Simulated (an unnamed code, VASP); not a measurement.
# HSe in VASP and in the unnamed code

File INCAR:

```
SYSTEM = HSe
PREC = Accurate
ENCUT = 600
EDIFF = 1E-7
ISMEAR = 0
SIGMA = 0.1
LREAL = .FALSE.
LASPH = .TRUE.
NELM = 80
ALGO = Normal
ISIF = 3
LWAVE = .FALSE.
LCHARG = .FALSE.
GGA = PE
IVDW = 12
IBRION = 2
NSW = 90
EDIFFG = -0.0325
```

The input KPOINTS:

```
Automatic mesh
0
G
  6 6 4
  0 0 0
```

File POSCAR:

```
HSe
1.0
    4.0662410876      0.0000000000      0.0000000000
   -2.0331205438      3.5214680798      0.0000000000
    0.0000000000      0.0000000000      5.1274762940
Se H
3 3
Direct
    0.2475669214      0.0000000000      0.3333333333
    1.0000000000      0.2475669214      0.6666666667
    0.7524330786      0.7524330786      0.0000000000
    0.0000000000      0.3888888889      0.1666666667
    0.6111111111      0.6111111111      0.5000000000
    0.3888888889      0.0000000000      0.8333333333
```

Input for the unnamed code:

```yaml
crystal:
  lattice:
    - [4.0662410876, 0.0, 0.0]
    - [-2.0331205438, 3.5214680798, 0.0]
    - [0.0, 0.0, 5.127476294]
  atoms:
    - { symbol: Se, position: [0.2475669214, 0.0, 0.3333333333] }
    - { symbol: Se, position: [1.0, 0.2475669214, 0.6666666667] }
    - { symbol: Se, position: [0.7524330786, 0.7524330786, 0.0] }
    - { symbol: H, position: [0.0, 0.3888888889, 0.1666666667] }
    - { symbol: H, position: [0.6111111111, 0.6111111111, 0.5] }
    - { symbol: H, position: [0.3888888889, 0.0, 0.8333333333] }
basis:
  ecutwfc: 420
kpoints:
  mp_grid: { grid: [6, 6, 4] }
hamiltonian:
  xc: pbe
  dispersion: d3bj
scf:
  occupations: { method: gaussian, width: 0.1 }
output:
  forces: true
  stress: true
  eigenvalues: true
relax:
  adjacent_minimum: "off"
  f_tol: 0.0325
  max_steps: 70
  cell: { stress_tol: 0.24 }
```

Alike in both runs: task relaxation of cell and atoms; functional PBE; dispersion D3(BJ); k mesh 6 × 6 × 4; occupations gaussian, width 0.1 eV; no spin polarisation.

|  | VASP | unnamed code |
| --- | --- | --- |
| version | VASP 6.6.1 | unnamed code |
| potentials or method | VASP PAW PBE potentials, release 64 (Se, H), cutoff 600 eV | scalar-relativistic, plane waves, PAW |
| valence electrons in the cell | 21 | 51 |

VASP gave:

- gap on the k mesh at the Fermi level, each at its own relaxed structure (eV): none
- relaxed volume (Å³/atom): 14.13
- relaxed length of the cell vector where the two differ most in proportion (Å): 5.795

Q: Estimate the unnamed code's values.

A: gap on the k mesh at the Fermi level, each at its own relaxed structure (eV): none; relaxed volume (Å³/atom): 13.96; relaxed length of the cell vector where the two differ most in proportion (Å): 5.673.

A gap of «none» marks a metal or a gap that the smearing closes. VASP's potentials hold 21 valence electrons a cell and the unnamed code's 51, so a difference there can come from the potentials and not from the codes.

Noted on VASP's run: the volume moved by over 15 %.

Time and hardware:

|  | VASP | unnamed code |
| --- | --- | --- |
| wall time | not given | 45 s |
| run on | 1 core | 2 threads |
| processor | AMD EPYC 7R43 (Zen 3) | Arm Neoverse N1 |
| launch command | `mpirun -np 1 vasp_std > vasp.out` | `dft run input.yaml --threads 2 --pin off --max-ram 5120MiB --backend cpu --events-out ev --progress --plain --runs-dir out` |

Each run was timed once on a shared host, so it is rough. The unnamed code's time covers its whole relaxation, of 9 steps. The unnamed code was a development build.
